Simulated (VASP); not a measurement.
# AlFe (Pm-3m) in VASP: notebook

Runs on AlFe. Level: PBEsol. Tasks: relaxation of cell and atoms.

All numbers are computed with VASP 6.6.1; they aren't measurements. Logs are shortened: lines on timing, memory, paths and dates and some standing lists are left out, and cuts for length are marked.

**1. The cell of the first run**

It takes space group Pm-3m (No. 221, cubic). Conventional cell: a = 2.910 Å, b = 2.910 Å, c = 2.910 Å, α = 90.00°, β = 90.00°, γ = 90.00°. Fe (site symmetry m-3m) has 8 Al at 2.52 Å and 6 Fe at 2.91 Å within 3.3 Å. Al (site symmetry m-3m) has 8 Fe at 2.52 Å and 6 Al at 2.91 Å within 3.3 Å.

**2. Relaxation of cell and atoms, PBEsol, collinear spin, ferromagnetic start, target pressure 10 GPa, at which the enthalpy is minimised**

Input file INCAR:

```
SYSTEM = AlFe
PREC = Accurate
ENCUT = 600
EDIFF = 1E-6
ISMEAR = -1
SIGMA = 0.05
LREAL = .FALSE.
LASPH = .TRUE.
NELM = 150
ALGO = Normal
ISIF = 3
LWAVE = .FALSE.
LCHARG = .FALSE.
ISPIN = 2
MAGMOM = 3 0
LORBIT = 11
LMAXMIX = 4
GGA = PS
IBRION = 2
NSW = 60
EDIFFG = -0.01
PSTRESS = 100.0
```

Input file KPOINTS:

```
Automatic mesh
0
G
  9 9 9
  0 0 0
```

Input file POSCAR:

```
AlFe
1.0
    2.9100000000      0.0000000000      0.0000000000
    0.0000000000      2.9100000000      0.0000000000
    0.0000000000      0.0000000000      2.9100000000
Fe Al
1 1
Direct
    0.5000000000      0.5000000000      0.5000000000
    0.0000000000      0.0000000000      0.0000000000
```

Potentials or basis: VASP PAW PBE potentials, release 64 (Fe, Al).

The run is started by

```bash
cat potpaw_PBE.64/Fe/POTCAR potpaw_PBE.64/Al/POTCAR > POTCAR
mpirun -np 1 vasp_std > vasp.out
```

OUTCAR:

```text
SYSTEM = AlFe
   PREC = Accurate
   ENCUT = 600
   EDIFF = 1E-6
   ISMEAR = -1
   LREAL = .FALSE.
   LASPH = .TRUE.
   NELM = 150
   ISIF = 3
   ISPIN = 2
   LORBIT = 11
   GGA = PS
   IBRION = 2
   NSW = 60
   EDIFFG = -0.01
   PSTRESS = 100.0

 ion  position               nearest neighbor table
   1  0.500  0.500  0.500-   2 2.52   2 2.52   2 2.52   2 2.52   2 2.52   2 2.52   2 2.52   2 2.52

   2  0.000  0.000  0.000-   1 2.52   1 2.52   1 2.52   1 2.52   1 2.52   1 2.52   1 2.52   1 2.52

  LATTYP: Found a simple cubic cell.
 ALAT       =     2.9100000000

  Lattice vectors:

 A1 = (   2.9100000000,   0.0000000000,   0.0000000000)
 A2 = (   0.0000000000,   2.9100000000,   0.0000000000)
 A3 = (   0.0000000000,   0.0000000000,   2.9100000000)

Analysis of symmetry for initial positions (statically):
=====================================================================
 Subroutine PRICEL returns:
 Original cell was already a primitive cell.

 Routine SETGRP: Setting up the symmetry group for a
 simple cubic supercell.

 Subroutine GETGRP returns: Found 48 space group operations
 (whereof 48 operations were pure point group operations)
 out of a pool of 48 trial point group operations.

The static configuration has the point symmetry O_h .

Analysis of symmetry for dynamics (positions and initial velocities):
=====================================================================
 Subroutine PRICEL returns:
 Original cell was already a primitive cell.

 Routine SETGRP: Setting up the symmetry group for a
 simple cubic supercell.

 Subroutine GETGRP returns: Found 48 space group operations
 (whereof 48 operations were pure point group operations)
 out of a pool of 48 trial point group operations.

The dynamic configuration has the point symmetry O_h .

Analysis of structural, dynamic, and magnetic symmetry:
=====================================================================
 Subroutine PRICEL returns:
 Original cell was already a primitive cell.

 Routine SETGRP: Setting up the symmetry group for a
 simple cubic supercell.

 Subroutine GETGRP returns: Found 48 space group operations
 (whereof 48 operations were pure point group operations)
 out of a pool of 48 trial point group operations.

The overall configuration has the point symmetry O_h .

 Subroutine INISYM returns: Found 48 space group operations
 (whereof 48 operations are pure point group operations),
 and found     1 'primitive' translations

----------------------------------------------------------------------------------------
[... 117 lines left out ...]
   LORBIT       =     11    0 simple, 1 ext, 2 COOP (PROOUT), +10 PAW based schemes
   GGA     = PS    functional components
   LHFCALC =     F    Hartree Fock is set to
   AEXX    =    0.0000 exact exchange contribution
   IVDW    =     0    specifies the selected vdW correction
   LEPSILON=     F    determine dielectric tensor
   LRPA    =     F    only Hartree local field effects (RPA)
 conjugate gradient relaxation of ions
 spin polarized calculation
  energy-cutoff  :      600.00
  volume of cell :       24.64
 maximum number of plane-waves:       843
 NGX is ok and might be reduce to    24

--------------------------------------- Ionic step        1  -------------------------------------------

 number of electron      10.9999994 magnetization       0.6563925

 Free energy of the ion-electron system (eV)
  ---------------------------------------------------
  ext. energy  EPLUGINS =         0.00000000
  ---------------------------------------------------
  free energy    TOTEN  =       -13.68416685 eV

  energy without entropy =      -13.66513827  energy(sigma->0) =      -13.67465256

------------------------ aborting loop because EDIFF is reached ----------------------------------------

  FORCE on cell =-STRESS in cart. coord.  units (eV):
  Direction    XX          YY          ZZ          XY          YZ          ZX
  --------------------------------------------------------------------------------------
  -------------------------------------------------------------------------------------
  Total       -1.6951807     -1.6951807     -1.6951807      0.0000000      0.0000000      0.0000000
  in kB     -110.2167533   -110.2167533   -110.2167533      0.0000000      0.0000000      0.0000000
  external PRESSURE =    -210.2167533 kB  Pullay stress =     100.0000000 kB
[... 27 lines left out ...]
 number of electron      11.0000002 magnetization       0.0037935

 number of electron      11.0000002 magnetization      -0.0000969

 E-fermi :  10.0887     XC(G=0): -13.2867

 val. band max:       10.0328522032   @ k =   0.2222   0.1111   0.1111
 cond. band min:      10.1035067463   @ k =   0.3333   0.1111   0.1111
 fundamental gap:      0.0706545430
 Fermi energy:        10.0886917968

 spin component 1

 k-point     1 :       0.0000    0.0000    0.0000
  band No.  band energies     occupation
      1      -1.3639      1.00000
      2       7.0537      1.00000
      3       7.0537      1.00000
      4      10.3272      0.00841
      5      10.3272      0.00841
      6      10.3272      0.00841
      7      17.9916      0.00000
      8      17.9916      0.00000
      9      17.9916      0.00000
     10      20.7704      0.00000
     11      20.7704      0.00000
[... 851 lines left out ...]
--------------------------------------- Ionic step        7  -------------------------------------------

 number of electron      11.0000003 magnetization       0.0025672

 Free energy of the ion-electron system (eV)
  ---------------------------------------------------
  ext. energy  EPLUGINS =         0.00000000
  ---------------------------------------------------
  free energy    TOTEN  =       -13.69816578 eV

  energy without entropy =      -13.68146124  energy(sigma->0) =      -13.68981351

 E-fermi :   8.6400     XC(G=0): -12.6602

 val. band max:        8.5948993415   @ k =   0.2222   0.1111   0.1111
 cond. band min:       8.6533362988   @ k =   0.3333   0.1111   0.1111
 fundamental gap:      0.0584369573
 Fermi energy:         8.6400370478

 spin component 1

 k-point     1 :       0.0000    0.0000    0.0000
  band No.  band energies     occupation
      1      -2.0938      1.00000
      2       6.1258      1.00000
      3       6.1258      1.00000
      4       8.8376      0.01888
      5       8.8376      0.01888
      6       8.8376      0.01888
      7      15.6636      0.00000
      8      15.6636      0.00000
      9      15.6636      0.00000
     10      18.5907      0.00000
     11      18.5907      0.00000
[... 695 lines left out ...]
  energy  without entropy=      -13.6814612372  energy(sigma->0) =      -13.68981351

  enthalpy is  TOTEN    =       -12.3331753201 eV   P V=        1.3649904591

 reached required accuracy - stopping structural energy minimisation

 total charge

# of ion       s       p       d       tot
------------------------------------------
    1        0.469   0.567   6.579   7.615
    2        0.411   0.475   0.000   0.886
--------------------------------------------------
tot          0.880   1.042   6.579   8.500

 magnetization (x)

# of ion       s       p       d       tot
------------------------------------------
    1       -0.000  -0.000   0.003   0.003
    2       -0.000  -0.000   0.000  -0.000
--------------------------------------------------
tot         -0.000  -0.000   0.003   0.003
```

Wall time 35 s (1 thread of Intel Xeon 6975P-C (Granite Rapids), shared host); peak memory 0.17 GiB.

Results:

```
Free energy                                                : -13.6982 eV
Relaxed volume                                             : 10.93 Å³/atom
Relaxed cell                                               : a = 2.796 Å, b = 2.796 Å, c = 2.796 Å, α = 90.00°, β = 90.00°, γ = 90.00°
Space group after relaxing (to 0.1 Å)                      : Pm-3m (No. 221)
Energy change on relaxing (the run minimises the enthalpy) : -7.0 meV/atom
Ionic steps                                                : 7
Pressure after relaxing                                    : 10.0 GPa
Net moment                                                 : 0.00 μB per cell
Valence electrons inside the program's atomic spheres      : Fe 7.62; Al 0.89
```

The path:
| step | energy change (eV) | largest force (eV/Å) | pressure (GPa) | volume (Å³) |
| --- | --- | --- | --- | --- |
| 1 | 0.0000 | 0.0000 | -11.02 | 24.64 |
| 2 | 0.4160 | 0.0000 | 47.71 | 19.31 |
| 3 | -0.0223 | 0.0000 | 8.51 | 22.01 |
| 4 | -0.0154 | 0.0000 | 9.80 | 21.89 |
| 5 | -0.0121 | 0.0000 | 10.33 | 21.84 |
| 6 | -0.0160 | 0.0000 | 9.64 | 21.90 |
| 7 | -0.0140 | 0.0000 | 10.02 | 21.87 |

Final structure:
```
Fe Al
1.0
     2.79649    0.00000    0.00000
     0.00000    2.79649    0.00000
     0.00000    0.00000    2.79649
Fe Al
1 1
Cartesian
  1.3982 1.3982 1.3982
  0.0000 0.0000 0.0000
```

Levels at points of the mesh, in eV from the Fermi level:
Spin up:
| k point | band 4 | band 5 | band 6 | band 7 | band 8 | band 9 |
| --- | --- | --- | --- | --- | --- | --- |
| (0.00, 0.00, 0.00) | 0.20 | 0.20 | 0.20 | 7.02 | 7.02 | 7.02 |
Spin down:
| k point | band 3 | band 4 | band 5 | band 6 | band 7 | band 8 | band 9 | band 10 |
| --- | --- | --- | --- | --- | --- | --- | --- | --- |
| (0.00, 0.00, 0.00) | -2.51 | 0.20 | 0.20 | 0.20 | 7.02 | 7.02 | 7.02 | 9.95 |

Caveat: the cell is relaxed towards a set pressure, so the run minimises the enthalpy, not the energy; the moments typed at the start vanished in this run; the PAW data sets were made with another functional, which shifts forces and pressure a little.

**3. Relaxation of cell and atoms, PBEsol, collinear spin, ferromagnetic start, target pressure 20 GPa, at which the enthalpy is minimised**

Input file INCAR:

```
PREC = Accurate ; ENCUT = 600
EDIFF = 1E-6 ; ISMEAR = -1
SIGMA = 0.05 ; LREAL = False
LASPH = True ; NELM = 150
ALGO = Fast ; ISIF = 3
LWAVE = False ; LCHARG = False
ISPIN = 2 ; MAGMOM = 3 0
LORBIT = 11 ; LMAXMIX = 4
GGA = PS ; IBRION = 2
NSW = 60 ; EDIFFG = -0.01
PSTRESS = 200.0
```

Input file KPOINTS:

```
Automatic mesh
0
Gamma
  9 9 9
```

POSCAR is that of step 2.

Potentials or basis: VASP PAW PBE potentials, release 64 (Fe, Al).

The run is started by

```bash
cat potpaw_PBE.64/Fe/POTCAR potpaw_PBE.64/Al/POTCAR > POTCAR
mpirun -np 1 vasp_std > vasp.out
```

It took 44 s on 1 thread of Intel Xeon 6975P-C (Granite Rapids), shared host; peak memory 0.17 GiB.

It converged, with:

```
Free energy                                                : -13.6211 eV
Relaxed volume                                             : 10.52 Å³/atom
Relaxed cell                                               : a = 2.760 Å, b = 2.760 Å, c = 2.760 Å, α = 90.00°, β = 90.00°, γ = 90.00°
Space group after relaxing (to 0.1 Å)                      : Pm-3m (No. 221)
Energy change on relaxing (the run minimises the enthalpy) : +31.5 meV/atom
Ionic steps                                                : 7
Pressure after relaxing                                    : 20.0 GPa
Net moment                                                 : -0.01 μB per cell
Valence electrons inside the program's atomic spheres      : Fe 7.71; Al 0.91
```

The path:
```csv
step,energy change (eV),largest force (eV/Å),pressure (GPa),volume (Å³)
1,0.0000,0.0000,-11.13,24.64
2,1.4691,0.0000,106.75,17.05
3,0.0374,0.0000,17.20,21.26
4,0.0572,0.0000,19.29,21.08
5,0.0655,0.0000,20.50,21.02
6,0.0547,0.0000,19.05,21.10
7,0.0630,0.0000,20.04,21.04
```

Final structure:
```
Fe Al
1.0
     2.76049    0.00000    0.00000
     0.00000    2.76049    0.00000
     0.00000    0.00000    2.76049
Fe Al
1 1
Direct
  0.50000 0.50000 0.50000
  0.00000 0.00000 0.00000
```

Levels at points of the mesh, in eV from the Fermi level:
Spin up:
```csv
k point,band 3,band 4,band 5,band 6,band 7,band 8,band 9,band 10
"(0.00, 0.00, 0.00)",-2.67,0.21,0.21,0.21,7.29,7.29,7.29,10.17
```
Spin down:
| k point | band 2 | band 3 | band 4 | band 5 | band 6 | band 7 | band 8 | band 9 | band 10 | band 11 |
| --- | --- | --- | --- | --- | --- | --- | --- | --- | --- | --- |
| (0.00, 0.00, 0.00) | -2.67 | -2.67 | 0.21 | 0.21 | 0.21 | 7.29 | 7.29 | 7.29 | 10.17 | 10.17 |

Caveat: the cell is relaxed towards a set pressure, so the run minimises the enthalpy, not the energy; the moments typed at the start vanished in this run; the PAW data sets were made with another functional, which shifts forces and pressure a little.

**4. Relaxation of cell and atoms, PBEsol, collinear spin, ferromagnetic start, target pressure 30 GPa, at which the enthalpy is minimised**

Input file INCAR:

```
ALGO = Fast
EDIFF = 1E-7
EDIFFG = -0.01
ENCUT = 600
GGA = PS
IBRION = 2
ISIF = 3
ISMEAR = -1
ISPIN = 2
LASPH = T
LCHARG = F
LMAXMIX = 4
LORBIT = 11
LREAL = F
LWAVE = F
MAGMOM = 3 0
NELM = 150
NSW = 60
PREC = Accurate
PSTRESS = 300.0
SIGMA = 0.05
```

Input file KPOINTS:

```
k-points
0
Gamma
  9 9 9
```

POSCAR is that of step 3.

The run is started by

```bash
cat potpaw_PBE.64/Fe/POTCAR potpaw_PBE.64/Al/POTCAR > POTCAR
mpirun -np 1 vasp_std > vasp.out
```

It took 43 s on 1 thread of Intel Xeon 6975P-C (Granite Rapids), shared host; peak memory 0.17 GiB.

Results (log left out):

```yaml
Free_energy: -13.5109 eV
Relaxed_volume: 10.16 Å³/atom
Relaxed_cell: a = 2.729 Å, b = 2.729 Å, c = 2.729 Å, α = 90.00°, β = 90.00°, γ = 90.00°
Space_group_after_relaxing_to_0.1_Å: Pm-3m (No. 221)
Energy_change_on_relaxing_the_run_minimises_the_enthalpy: +86.6 meV/atom
Ionic_steps: 5
Pressure_after_relaxing: 30.1 GPa
Net_moment: 0.00 μB per cell
Valence_electrons_inside_the_program's_atomic_spheres: Fe 7.80; Al 0.94
```

Step by step:
| step | energy change (eV) | largest force (eV/Å) | pressure (GPa) | volume (Å³) |
| --- | --- | --- | --- | --- |
| 1 | 0.0000 | 0.0000 | -11.13 | 24.64 |
| 2 | 3.3853 | 0.0000 | 200.34 | 15.00 |
| 3 | 0.1085 | 0.0000 | 24.42 | 20.71 |
| 4 | 0.1535 | 0.0000 | 28.37 | 20.43 |
| 5 | 0.1732 | 0.0000 | 30.05 | 20.33 |

Final structure:
```xyz
2
Lattice="2.7290 0.0000 0.0000 0.0000 2.7290 0.0000 0.0000 0.0000 2.7290" Properties=species:S:1:pos:R:3 pbc="T T T"
Fe    1.3645    1.3645    1.3645
Al    0.0000    0.0000    0.0000
```

Levels at points of the mesh, in eV from the Fermi level:
Spin up:
```tsv
k point	band 3	band 4	band 5	band 6	band 7	band 8	band 9	band 10
(0.00, 0.00, 0.00)	-2.81	0.22	0.22	0.22	7.53	7.53	7.53	10.37
```
Spin down:
```tsv
k point	band 3	band 4	band 5	band 6	band 7	band 8	band 9	band 10
(0.00, 0.00, 0.00)	-2.81	0.22	0.22	0.22	7.53	7.53	7.53	10.37
```

Caveat: the cell is relaxed towards a set pressure, so the run minimises the enthalpy, not the energy; the volume moved by over 15 % at a fixed basis, so the end points are rough; the moments typed at the start vanished in this run; the PAW data sets were made with another functional, which shifts forces and pressure a little.
